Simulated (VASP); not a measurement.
# B17SeN17 (a cell with a defect) in VASP: notebook, part 2 of 2

VASP 6.6.1. The steps go on from the part before.

### Step 3. Single point, PBE, collinear spin

File INCAR:

```
SYSTEM = B17SeN17
  ALGO = Normal
  EDIFF = 1E-6
  ENCUT = 520
  GGA = PE
  ISIF = 2
  ISMEAR = 0
  ISPIN = 2
  LASPH = .True.
  LCHARG = .False.
  LORBIT = 11
  LREAL = Auto
  LWAVE = .False.
  MAGMOM = 0.05 0.12 0.01 0.01 0 0.01 0 0.02 0 0 0 0 0 0 0.01 0 0.01 0.03 0.04 0.04 0.03 0.04 0 0 0.36 0.01 0.04 0 0.01 0.01 0.3 0.01 0.03 0.01 0.23
  NBANDS = 98
  NELECT = 143.0
  NELM = 150
  NUPDOWN = 3.0
  PREC = Accurate
  SIGMA = 0.01
```

File KPOINTS:

```
Automatic mesh
0
Gamma
  1 1 1
  0.25 0.25 0.25
```

File POSCAR:

```
B17SeN17
1.0
    7.4650312800      0.0000000000      0.0000000000
   -3.7325156400      6.4649067300      0.0000000000
    0.0000000000      0.0000000000      6.4954828800
B N Se
17 17 1
Direct
    0.1762497784      0.1746003326      0.1821677604
    0.1433464912      0.1573399519      0.8314740902
    0.1767362742      0.5079946494      0.2397584292
    0.1460235179      0.4906927296      0.7954749715
    0.1767712955      0.8422986965      0.2419897058
    0.1499878751      0.8271451488      0.7744971474
    0.5088347028      0.1739455352      0.2308618024
    0.4949271962      0.1538172768      0.7337701607
    0.5085615241      0.5087147586      0.2226211609
    0.5091908341      0.8410561497      0.2474949584
    0.4843021420      0.8218007822      0.7723066944
    0.8434410743      0.1741968324      0.2433543247
    0.8163621485      0.1550900751      0.7817784706
    0.8423426028      0.5081883961      0.2410270218
    0.8177504324      0.4922462608      0.7578080646
    0.8429626974      0.8423101036      0.2386828406
    0.8161635315      0.8207249044      0.7640354626
    0.0322508901      0.2694617069      0.8113437960
    0.2877263233      0.0624319059      0.2206153052
    0.0398888218      0.6047358582      0.7755159491
    0.2868319106      0.3998668134      0.2136523043
    0.0383007444      0.9354533457      0.7898472586
    0.2867470605      0.7308240630      0.2532926964
    0.6200284379      0.0639779227      0.2491320100
    0.3636334661      0.6072080079      0.7945191134
    0.6200948619      0.3973016769      0.2216863215
    0.3738511924      0.9364514990      0.7630460992
    0.6199060575      0.7306955594      0.2411862601
    0.7108370575      0.2679694111      0.7602726266
    0.9530131568      0.0636992229      0.2301817905
    0.7171074675      0.6055456740      0.7324088590
    0.9529370635      0.3973003947      0.2493397402
    0.7059713238      0.9335308686      0.7672994091
    0.9532450462      0.7306474602      0.2439871813
    0.3851227061      0.3226582606      0.6357240952
```

Potentials or basis: VASP PAW PBE potentials, release 64 (B, N, Se).

Started as:

```console
$ cat potpaw_PBE.64/B/POTCAR potpaw_PBE.64/N/POTCAR potpaw_PBE.64/Se/POTCAR > POTCAR
$ mpirun -np 1 vasp_std > vasp.out
```

OUTCAR:

```text
SYSTEM = B17SeN17
   EDIFF = 1E-6
   ENCUT = 520
   GGA = PE
   ISIF = 2
   ISMEAR = 0
   ISPIN = 2
   LASPH = .True.
   LORBIT = 11
   LREAL = Auto
   NELECT = 143.0
   NELM = 150
   NUPDOWN = 3.0
   PREC = Accurate

 ion  position               nearest neighbor table
   1  0.176  0.175  0.182-  19 1.47  21 1.47  30 1.48
   2  0.143  0.157  0.831-  18 1.45  22 1.46  35 2.04
   3  0.177  0.508  0.240-  21 1.42  23 1.44  32 1.45
   4  0.146  0.491  0.795-  25 1.41  20 1.43  18 1.43
   5  0.177  0.842  0.242-  19 1.43  23 1.43  34 1.45
   6  0.150  0.827  0.774-  22 1.43  20 1.44  27 1.45
[... 16 lines left out ...]
  23  0.287  0.731  0.253-   5 1.43  10 1.44   3 1.44
[... 1327 lines left out ...]
     -0.74145      3.17228      5.16699         0.148058     -0.051371      0.018673
     -1.82429      5.44538      1.57184        -0.178775      0.113268     -0.025187
     -1.96767      5.34742      5.03073         0.152062     -0.150882     -0.006969
[... 27 lines left out ...]
      4.38885      4.72357      1.58481         0.159014     -0.119966      0.007860
      1.67063      2.08596      4.12933        -0.026706     -0.019925     -0.008171
 -----------------------------------------------------------------------------------
    total drift:                                0.003593      0.002200     -0.001017

  FREE ENERGIE OF THE ION-ELECTRON SYSTEM (eV)
  ---------------------------------------------------
  free  energy   TOTEN  =      -287.9605900437 eV

  energy  without entropy=     -287.9605900437  energy(sigma->0) =     -287.96059004

 total charge

# of ion       s       p       d       tot
------------------------------------------
    1        0.717   1.405   0.000   2.122
    2        0.710   1.329   0.000   2.039
    3        0.757   1.463   0.000   2.220
    4        0.769   1.500   0.000   2.269
    5        0.758   1.466   0.000   2.224
    6        0.757   1.460   0.000   2.216
[... 27 lines left out ...]
   34        1.231   2.811   0.000   4.042
   35        1.499   2.378   0.091   3.968
--------------------------------------------------
tot         35.330  74.481   0.091 109.901

 magnetization (x)

# of ion       s       p       d       tot
------------------------------------------
    1        0.009   0.081   0.000   0.090
    2        0.044   0.189   0.000   0.233
    3        0.000   0.010   0.000   0.010
    4        0.000   0.014   0.000   0.015
    5        0.000   0.010   0.000   0.010
    6        0.001   0.014   0.000   0.015
[... 27 lines left out ...]
   34        0.000   0.013   0.000   0.014
   35        0.031   0.363   0.020   0.414
--------------------------------------------------
tot          0.217   1.820   0.020   2.057
```

OSZICAR:

```text
N       E                     dE             d eps       ncg     rms          rms(c)
DAV:   1     0.717620792888E+03    0.71762E+03   -0.73099E+04  2352   0.137E+03
DAV:   2    -0.255392020147E+03   -0.97301E+03   -0.92665E+03  2902   0.320E+02
DAV:   3    -0.318672034760E+03   -0.63280E+02   -0.62596E+02  2872   0.825E+01
DAV:   4    -0.319803620039E+03   -0.11316E+01   -0.11287E+01  2880   0.116E+01
DAV:   5    -0.319829101882E+03   -0.25482E-01   -0.25467E-01  2880   0.163E+00    0.342E+01
DAV:   6    -0.290815152963E+03    0.29014E+02   -0.96651E+01  2736   0.279E+01    0.164E+01
DAV:   7    -0.288696895675E+03    0.21183E+01   -0.75271E+00  2696   0.950E+00    0.995E+00
DAV:   8    -0.287991275915E+03    0.70562E+00   -0.22738E+00  2696   0.469E+00    0.412E+00
DAV:   9    -0.287947199814E+03    0.44076E-01   -0.46628E-01  2792   0.252E+00    0.178E+00
DAV:  10    -0.287959615558E+03   -0.12416E-01   -0.73794E-02  2688   0.989E-01    0.630E-01
DAV:  11    -0.287958494862E+03    0.11207E-02   -0.13844E-02  2832   0.470E-01    0.314E-01
DAV:  12    -0.287960157038E+03   -0.16622E-02   -0.79206E-03  2696   0.295E-01    0.165E-01
DAV:  13    -0.287960398345E+03   -0.24131E-03   -0.64322E-04  2760   0.989E-02    0.829E-02
DAV:  14    -0.287960525251E+03   -0.12691E-03   -0.36840E-04  2648   0.645E-02    0.390E-02
DAV:  15    -0.287960574614E+03   -0.49363E-04   -0.45982E-05  2704   0.252E-02    0.191E-02
DAV:  16    -0.287960587299E+03   -0.12685E-04   -0.12479E-05  2632   0.118E-02    0.109E-02
DAV:  17    -0.287960589293E+03   -0.19949E-05   -0.25816E-06  2136   0.616E-03    0.657E-03
DAV:  18    -0.287960590044E+03   -0.75033E-06   -0.12623E-06  1824   0.400E-03
   1 F= -.28796059E+03 E0= -.28796059E+03  d E =-.382428E-20  mag=     3.0000
```

Run time: 8.6 min. Hardware: 1 thread of Intel Xeon Platinum 8488C (Sapphire Rapids), shared host; peak memory 0.64 GiB.

What came out:

```
Free energy                                           : -287.9606 eV
Largest force                                         : 0.274 eV/Å
Net moment                                            : 3.00 μB per cell
Site moments                                          : B +0.09, +0.23, +0.01, +0.00, +0.04, +0.02 (each value once); N +0.04, +0.03, +0.06, +0.00, +0.45, +0.01, +0.02, +0.38 (each value once); Se +0.41 μB
Valence electrons inside the program's atomic spheres : B 2.12, 2.04, 2.22, 2.27, 2.16, 2.21, 2.24, 2.28, 2.25, 2.23 (each value once); N 4.06, 4.03, 4.04, 4.02, 3.88, 4.07, 3.89, 4.05 (each value once); Se 3.97
```

Forces in eV/Å, atoms in the order of the input:
```
B   -0.134  0.094 -0.072
B   -0.062 -0.009  0.190
B   -0.154  0.130  0.054
B    0.148 -0.051  0.019
B   -0.179  0.113 -0.025
B    0.152 -0.151 -0.007
B   -0.187  0.108 -0.017
B    0.006 -0.019  0.064
B   -0.189  0.105  0.001
B   -0.188  0.113  0.016
B    0.092 -0.109  0.026
B   -0.158  0.050 -0.009
B    0.246 -0.045  0.002
B   -0.173  0.110 -0.019
B    0.206  0.019  0.015
B   -0.180  0.103  0.035
B   -0.124 -0.100 -0.095
N   -0.139 -0.016 -0.104
N    0.126 -0.093  0.027
N   -0.253  0.092  0.054
N    0.206 -0.103 -0.018
N    0.057  0.042 -0.119
N    0.201 -0.152 -0.045
N    0.217 -0.106 -0.013
N   -0.027 -0.034 -0.053
N    0.177 -0.063  0.019
N   -0.032  0.105  0.008
N    0.195 -0.113  0.036
N   -0.191  0.080 -0.064
N    0.116 -0.095  0.005
N   -0.016  0.123  0.108
N    0.180 -0.074 -0.003
N   -0.070  0.085 -0.018
N    0.159 -0.120  0.008
Se  -0.027 -0.020 -0.008
```

Caveat: the k points lie up to 0.49 Å⁻¹ apart; the cell carries a net charge on a neutralising background, which shifts energy and pressure; the moment is held away from its start; the total moment is fixed, so each spin has its own Fermi level and the state may be an excited one.
